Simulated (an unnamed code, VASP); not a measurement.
Hg3Se2S in VASP and in the unnamed code

```
Hg S Se
1.0
     4.26385    0.00000    0.00000
    -2.13193    3.69261    0.00000
     0.00000    0.00000   10.44427
Hg S Se
3 1 2
Direct
  0.00000 0.00000 0.00000
  0.33333 0.66667 0.33333
  0.66667 0.33333 0.66667
  0.00000 0.00000 0.25000
  0.33333 0.66667 0.58333
  0.66667 0.33333 0.91667
```

Alike in both runs: task relaxation of cell and atoms; functional PBEsol; k mesh 9 × 9 × 4; occupations gaussian, width 0.03 eV; no spin polarisation.

```csv
,VASP,unnamed code
version,VASP 6.6.1,unnamed code
potentials or method,"VASP PAW PBE potentials, release 64 (Hg, S, Se)","scalar-relativistic, plane waves, PAW"
plane-wave cutoff (eV),500,420
valence electrons in the cell,54,98
```

```csv
,VASP,unnamed code,unnamed code less VASP
"gap on the k mesh at the Fermi level, each at its own relaxed structure (eV)",none,none,-
relaxed volume (Å³/atom),27.81,27.64,-0.170
relaxed length of the cell vector where the two differ most in proportion (Å),4.283,4.273,-0.0100
```

VASP's potentials were made for PBE, not for PBEsol. A gap of «none» marks a metal or a gap that the smearing closes. VASP's potentials hold 54 valence electrons a cell and the unnamed code's 98, so a difference there can come from the potentials and not from the codes.

Spin-orbit coupling is off throughout.

Time and hardware:

- unnamed code: 61 s of wall time on 8 threads of an Arm Neoverse N1, started by `dft run input.yaml --threads 8 --pin off --max-ram 16384MiB --backend cpu --events-out ev --progress --plain --runs-dir out`.

Each run was timed once on a shared host, so it is rough. The unnamed code's time covers its whole relaxation, of 6 steps. The unnamed code was a development build.
